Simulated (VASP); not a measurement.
# Zn2Se3 (Pn-3m) in VASP: a series of runs

Runs on Zn2Se3. Level: PBE. Tasks: single point.

All numbers are computed with VASP 6.6.1; they aren't measurements. Logs are shortened: lines on timing, memory, paths and dates and some standing lists are left out, and cuts for length are marked.

### Step 1. The cell of the first run

Symmetry: Pn-3m, No. 224, cubic system. The conventional cell has a = 6.252 Å, b = 6.252 Å, c = 6.252 Å, α = 90.00°, β = 90.00°, γ = 90.00°. Zn (site symmetry -3m) has 6 Se at 2.71 Å within 3.6 Å. Se (site symmetry -42m) has 4 Zn at 2.71 Å and 4 Se at 3.13 Å within 3.6 Å.

### Step 2. Single point, PBE

INCAR reads:

```
SYSTEM = Zn2Se3
ALGO = Normal
EDIFF = 1E-6
ENCUT = 500
GGA = PE
GGA_COMPAT = .False.
ISIF = 2
ISMEAR = 0
LASPH = .True.
LCHARG = .True.
LELF = .True.
LREAL = .False.
LVHAR = .True.
LWAVE = .False.
NBANDS = 53
NELM = 120
PREC = Accurate
SIGMA = 0.1
```

KPOINTS reads:

```
k-points
0
Gamma
  4 4 4
  0 0 0
```

POSCAR reads:

```
Zn2Se3
1.0
    6.2523837104      0.0000000000      0.0000000000
    0.0000000000      6.2523837104      0.0000000000
    0.0000000000      0.0000000000      6.2523837104
Zn Se
4 6
Direct
    0.2500000000      0.2500000000      0.2500000000
    0.2500000000      0.7500000000      0.7500000000
    0.7500000000      0.7500000000      0.2500000000
    0.7500000000      0.2500000000      0.7500000000
    0.0000000000      0.5000000000      0.5000000000
    0.0000000000      0.5000000000      0.0000000000
    0.5000000000      0.0000000000      0.5000000000
    0.0000000000      0.0000000000      0.5000000000
    0.5000000000      0.0000000000      0.0000000000
    0.5000000000      0.5000000000      0.0000000000
```

Potentials or basis: VASP PAW PBE potentials, release 64 (Zn, Se).

The run is started by

```
$ cat potpaw_PBE.64/Zn/POTCAR potpaw_PBE.64/Se/POTCAR > POTCAR
$ mpirun -np 1 vasp_std > vasp.out
```

OUTCAR:

```text
SYSTEM = Zn2Se3
   EDIFF = 1E-6
   ENCUT = 500
   GGA = PE
   ISIF = 2
   ISMEAR = 0
   LASPH = .True.
   LREAL = .False.
   NELM = 120
   PREC = Accurate

 ion  position               nearest neighbor table
   1  0.250  0.250  0.250-   5 2.71   6 2.71   7 2.71   8 2.71   9 2.71  10 2.71
   2  0.250  0.750  0.750-   5 2.71   6 2.71   7 2.71   8 2.71   9 2.71  10 2.71
   3  0.750  0.750  0.250-   5 2.71   6 2.71   7 2.71   8 2.71   9 2.71  10 2.71
   4  0.750  0.250  0.750-   5 2.71   6 2.71   7 2.71   8 2.71   9 2.71  10 2.71
   5  0.000  0.500  0.500-   1 2.71   2 2.71   3 2.71   4 2.71
   6  0.000  0.500  0.000-   1 2.71   2 2.71   3 2.71   4 2.71
   7  0.500  0.000  0.500-   1 2.71   2 2.71   3 2.71   4 2.71
   8  0.000  0.000  0.500-   1 2.71   2 2.71   3 2.71   4 2.71
   9  0.500  0.000  0.000-   1 2.71   2 2.71   3 2.71   4 2.71
  10  0.500  0.500  0.000-   1 2.71   2 2.71   3 2.71   4 2.71

  LATTYP: Found a simple cubic cell.
 ALAT       =     6.2523837104

  Lattice vectors:

 A1 = (   6.2523837104,   0.0000000000,   0.0000000000)
 A2 = (   0.0000000000,   6.2523837104,   0.0000000000)
 A3 = (   0.0000000000,   0.0000000000,   6.2523837104)

Analysis of symmetry for initial positions (statically):
=====================================================================
 Subroutine PRICEL returns:
 Original cell was already a primitive cell.

 Routine SETGRP: Setting up the symmetry group for a
 simple cubic supercell.

 Subroutine GETGRP returns: Found 48 space group operations
 (whereof 24 operations were pure point group operations)
 out of a pool of 48 trial point group operations.

The static configuration has the point symmetry T_d .
 The point group associated with its full space group is O_h .

Analysis of symmetry for dynamics (positions and initial velocities):
=====================================================================
 Subroutine PRICEL returns:
 Original cell was already a primitive cell.

 Routine SETGRP: Setting up the symmetry group for a
 simple cubic supercell.

 Subroutine GETGRP returns: Found 48 space group operations
 (whereof 24 operations were pure point group operations)
 out of a pool of 48 trial point group operations.

The dynamic configuration has the point symmetry T_d .
 The point group associated with its full space group is O_h .

 Subroutine INISYM returns: Found 48 space group operations
 (whereof 24 operations are pure point group operations),
 and found     1 'primitive' translations

----------------------------------------------------------------------------------------

                                     Primitive cell

  volume of cell :     244.4201

  direct lattice vectors                    reciprocal lattice vectors
     6.252383710  0.000000000  0.000000000     0.159939000  0.000000000  0.000000000
     0.000000000  6.252383710  0.000000000     0.000000000  0.159939000  0.000000000
     0.000000000  0.000000000  6.252383710     0.000000000  0.000000000  0.159939000

  length of vectors
     6.252383710  6.252383710  6.252383710     0.159939000  0.159939000  0.159939000

  position of ions in fractional coordinates (direct lattice)
     0.250000000  0.250000000  0.250000000
     0.250000000  0.750000000  0.750000000
     0.750000000  0.750000000  0.250000000
     0.750000000  0.250000000  0.750000000
     0.000000000  0.500000000  0.500000000
     0.000000000  0.500000000  0.000000000
     0.500000000  0.000000000  0.500000000
     0.000000000  0.000000000  0.500000000
     0.500000000  0.000000000  0.000000000
     0.500000000  0.500000000  0.000000000

  ion indices of the primitive-cell ions
   primitive index   ion index
                 1           1
                 2           2
                 3           3
                 4           4
                 5           5
                 6           6
                 7           7
                 8           8
                 9           9
                10          10

----------------------------------------------------------------------------------------

 KPOINTS: k-points

Automatic generation of k-mesh.
 Grid dimensions read from file:
 generate k-points for:    4    4    4

 Generating k-lattice:

  Cartesian coordinates                     Fractional coordinates (reciprocal lattice)
     0.039984750  0.000000000  0.000000000     0.250000000  0.000000000  0.000000000
     0.000000000  0.039984750  0.000000000     0.000000000  0.250000000  0.000000000
     0.000000000  0.000000000  0.039984750     0.000000000  0.000000000  0.250000000

  Length of vectors
     0.039984750  0.039984750  0.039984750

  Shift w.r.t. Gamma in fractional coordinates (k-lattice)
     0.000000000  0.000000000  0.000000000

 Subroutine IBZKPT returns following result:
 ===========================================

 Found     10 irreducible k-points:

 Following reciprocal coordinates:
            Coordinates               Weight
  0.000000  0.000000  0.000000      1.000000
  0.250000  0.000000  0.000000      6.000000
  0.500000  0.000000  0.000000      3.000000
  0.250000  0.250000  0.000000     12.000000
  0.500000  0.250000  0.000000     12.000000
  0.500000  0.500000  0.000000      3.000000
  0.250000  0.250000  0.250000      8.000000
  0.500000  0.250000  0.250000     12.000000
  0.500000  0.500000  0.250000      6.000000
  0.500000  0.500000  0.500000      1.000000
   k-points           NKPTS =     10   k-points in BZ     NKDIM =     10   number of bands    NBANDS=     53
   number of dos      NEDOS =    301   number of ions     NIONS =     10
   total plane-waves  NPLWV = 110592
   dimension x,y,z NGX =    48 NGY =   48 NGZ =   48
   dimension x,y,z NGXF=    96 NGYF=   96 NGZF=   96
   ions per type =               4   6
   NGX,Y,Z   is equivalent  to a cutoff of  12.76, 12.76, 12.76 a.u.
   NGXF,Y,Z  is equivalent  to a cutoff of  25.53, 25.53, 25.53 a.u.
 SYSTEM =  Zn2Se3
   PREC   = accura    normal or accurate (medium, high low for compatibility)
   ISTART =      0    job   : 0-new  1-cont  2-samecut
   ICHARG =      2    charge: 1-file 2-atom 10-const
   ISPIN  =      1    spin polarized calculation?
   LNONCOLLINEAR =      F non collinear calculations
   LSORBIT =      F    spin-orbit coupling
   LASPH  =      T    aspherical Exc in radial PAW
   ENCUT  =  500.0 eV  36.75 Ry    6.06 a.u.  11.40 11.40 11.40*2*pi/ulx,y,z
   NELM   =    120;   NELMIN=  2; NELMDL= -5     # of ELM steps
   EDIFF  = 0.1E-05   stopping-criterion for ELM
   LREAL  =      F    real-space projection
   EDIFFG = 0.1E-04   stopping-criterion for IOM
   NSW    =      0    number of steps for IOM
   IBRION =     -1    ionic relax: 0-MD 1-quasi-New 2-CG
   NFREE  =      0    steps in history (QN), initial steepest desc. (CG)
   ISIF   =      2    stress and relaxation
   ISYM   =      2    0-nonsym 1-usesym 2-fastsym
   POTIM  = 0.5000    time-step for ionic-motion
   TEBEG  =    0.0;   TEEND  =   0.0 temperature during run
   PSTRESS=    0.0 pullay stress
   NELECT =      84.0000    total number of electrons
   NUPDOWN=      -1.0000    fix difference up-down
   EMIN   =  10.00;   EMAX   =-10.00  energy-range for DOS
   EFERMI =   0.00;   METHOD = LEGACY
   ISMEAR =     0;   SIGMA  =   0.10  broadening in eV -4-tet -1-fermi 0-gaus
   EFERMI_NEDOS =   21; number of points for ismear=-14 and -15
   IALGO  =     38    algorithm
   IMIX   =      4    mixing-type and parameters
     AMIX     =   0.40;   BMIX     =  1.00
     AMIX_MAG =   1.60;   BMIX_MAG =  1.00
  volume/ion in A,a.u.               =      24.44       164.94
  Fermi-wavevector in a.u.,A,eV,Ry     =   1.146715  2.166978 17.891065  1.314956
  Thomas-Fermi vector in A             =   2.283399
   LORBIT       =      0    0 simple, 1 ext, 2 COOP (PROOUT), +10 PAW based schemes
   GGA     = PE    functional components
   LHFCALC =     F    Hartree Fock is set to
   AEXX    =    0.0000 exact exchange contribution
   IVDW    =     0    specifies the selected vdW correction
   LEPSILON=     F    determine dielectric tensor
   LRPA    =     F    only Hartree local field effects (RPA)
 non-spin polarized calculation
 Gauss-broadening in eV      SIGMA  =   0.10
  energy-cutoff  :      500.00
  volume of cell :      244.42
 maximum number of plane-waves:      6238
 NGX is ok and might be reduce to    48
   NGX = 23   NGY = 23   NGZ = 23

 number of electron      83.9999893 magnetization

 Free energy of the ion-electron system (eV)
  ---------------------------------------------------
  ext. energy  EPLUGINS =         0.00000000
  ---------------------------------------------------
  free energy    TOTEN  =       -26.23661775 eV

  energy without entropy =      -26.19217542  energy(sigma->0) =      -26.21439659

 E-fermi :   2.1526     XC(G=0):  -9.1139

 val. band max:        2.1406904948   @ k =   0.5000   0.2500   0.2500
 cond. band min:       2.1885521735   @ k =   0.2500   0.2500   0.0000
 fundamental gap:      0.0478616788
 Fermi energy:         2.1526443491

 k-point     1 :       0.0000    0.0000    0.0000
  band No.  band energies     occupation
      1     -12.0082      2.00000
      2     -11.0348      2.00000
      3     -11.0348      2.00000
      4      -9.8661      2.00000
      5      -9.8661      2.00000
      6      -9.2716      2.00000
[... 45 lines left out ...]
     52       6.2182      0.00000
     53       8.3375      0.00000

 k-point     2 :       0.2500    0.0000    0.0000
  band No.  band energies     occupation
      1     -11.8770      2.00000
      2     -11.1830      2.00000
      3     -10.8954      2.00000
      4     -10.0793      2.00000
      5      -9.8201      2.00000
      6      -9.4326      2.00000
[... 45 lines left out ...]
     52       6.8043      0.00000
     53       7.7077      0.00000
[... 390 lines left out ...]
     52       7.8460      0.00000
     53       8.2823      0.00000

 k-point    10 :       0.5000    0.5000    0.5000
  band No.  band energies     occupation
      1     -10.7848      2.00000
      2     -10.7848      2.00000
      3     -10.7848      2.00000
      4     -10.6257      2.00000
      5     -10.6257      2.00000
      6     -10.6257      2.00000
[... 45 lines left out ...]
     52       8.3310      0.00000
     53       9.1318      0.00000

------------------------ aborting loop because EDIFF is reached ----------------------------------------

  FORCE on cell =-STRESS in cart. coord.  units (eV):
  Direction    XX          YY          ZZ          XY          YZ          ZX
  --------------------------------------------------------------------------------------
  -------------------------------------------------------------------------------------
  Total       -0.8687766     -0.8687766     -0.8687766      0.0000000      0.0000000      0.0000000
  in kB       -5.6948443     -5.6948443     -5.6948443      0.0000000      0.0000000      0.0000000
  external PRESSURE =      -5.6948443 kB  Pullay stress =       0.0000000 kB

 VOLUME and BASIS-vectors are now :
 -----------------------------------------------------------------------------
  energy-cutoff  :      500.00
  volume of cell :      244.42
      direct lattice vectors                 reciprocal lattice vectors
     6.252383710  0.000000000  0.000000000     0.159939000  0.000000000  0.000000000
     0.000000000  6.252383710  0.000000000     0.000000000  0.159939000  0.000000000
     0.000000000  0.000000000  6.252383710     0.000000000  0.000000000  0.159939000

 POSITION                                       TOTAL-FORCE (eV/Angst)
 -----------------------------------------------------------------------------------
      1.56310      1.56310      1.56310         0.000000     -0.000000      0.000000
      1.56310      4.68929      4.68929        -0.000000      0.000000      0.000000
      4.68929      4.68929      1.56310         0.000000      0.000000     -0.000000
      4.68929      1.56310      4.68929        -0.000000     -0.000000     -0.000000
      0.00000      3.12619      3.12619         0.000000     -0.000000     -0.000000
      0.00000      3.12619      0.00000        -0.000000     -0.000000     -0.000000
      3.12619      0.00000      3.12619         0.000000     -0.000000     -0.000000
      0.00000      0.00000      3.12619         0.000000     -0.000000     -0.000000
      3.12619      0.00000      0.00000         0.000000     -0.000000     -0.000000
      3.12619      3.12619      0.00000        -0.000000     -0.000000     -0.000000
 -----------------------------------------------------------------------------------
    total drift:                                0.000000      0.000000      0.000000

  FREE ENERGIE OF THE ION-ELECTRON SYSTEM (eV)
  ---------------------------------------------------
  free  energy   TOTEN  =       -26.2366177496 eV

  energy  without entropy=      -26.1921754204  energy(sigma->0) =      -26.21439659
```

Wall time 4.1 min (1 thread of Intel Xeon 8259CL, shared host); peak memory 0.36 GiB.

What came out:

```yaml
Free_energy: -26.2366 eV
Pressure: -0.6 GPa
Band_gap_on_the_k_mesh: zero (bands 42 and 43 overlap by 2.29 eV)
```

### Step 3. Single point, PBE

This run uses another cell than the first one, of 24.09 Å³/atom.

INCAR reads:

```
SYSTEM = Zn2Se3
ALGO     = Normal         ! electronic algorithm
EDIFF    = 1E-6           ! SCF threshold, eV
ENCUT    = 500            ! plane-wave cutoff, eV
GGA      = PE             ! functional
GGA_COMPAT= .FALSE.      
ISIF     = 2              ! what is computed and relaxed
ISMEAR   = 0              ! smearing method
LASPH    = .TRUE.         ! aspherical terms in the spheres
LCHARG   = .TRUE.         ! write CHGCAR
LELF     = .TRUE.         ! ELF
LREAL    = .FALSE.        ! projectors in reciprocal space
LVHAR    = .TRUE.       
LWAVE    = .FALSE.        ! write WAVECAR
NBANDS   = 53             ! bands
NELM     = 120            ! most SCF steps
PREC     = Accurate       ! precision mode
SIGMA    = 0.1            ! smearing width, eV
```

KPOINTS reads:

```
k-points
0
G
  6 6 6
  0 0 0
```

Changes to POSCAR since step 2:

```diff
@@ -2,5 +2,5 @@
 1.0
-    6.2523837104      0.0000000000      0.0000000000
-    0.0000000000      6.2523837104      0.0000000000
-    0.0000000000      0.0000000000      6.2523837104
+    6.2219302462      0.0000000000      0.0000000000
+    0.0000000000      6.2219302462      0.0000000000
+    0.0000000000      0.0000000000      6.2219302462
 Zn Se
```

Potentials or basis: VASP PAW PBE potentials, release 64 (Zn, Se).

The run is started by

```
$ cat potpaw_PBE.64/Zn/POTCAR potpaw_PBE.64/Se/POTCAR > POTCAR
$ mpirun -np 1 vasp_std > vasp.out
```

Wall time 7.1 min (1 thread of Intel Xeon 8259CL, shared host); peak memory 0.43 GiB.

The run converged. Its results:

| Property | Result |
| --- | --- |
| Free energy | -26.2640 eV |
| Pressure | 0.1 GPa |
| Band gap on the k mesh | zero (bands 42 and 43 overlap by 2.33 eV) |

Levels at points of the mesh, in eV from the Fermi level:
```csv
k point,band 39,band 40,band 41,band 42,band 43,band 44,band 45,band 46
"(0.00, 0.00, 0.00)",-0.51,0.40,0.40,0.40,0.95,0.95,0.95,1.05
"(0.50, 0.00, 0.00)",-1.92,-1.92,0.69,0.69,0.82,0.82,1.15,1.15
"(0.50, 0.50, 0.00)",-2.64,-2.64,-1.29,-1.29,0.73,0.73,1.90,1.90
"(0.50, 0.50, 0.50)",-2.76,-2.07,-2.07,-2.07,-1.64,-1.64,2.02,2.02
```

The gap in the log of VASP goes by the Fermi energy; the results here count the filled bands.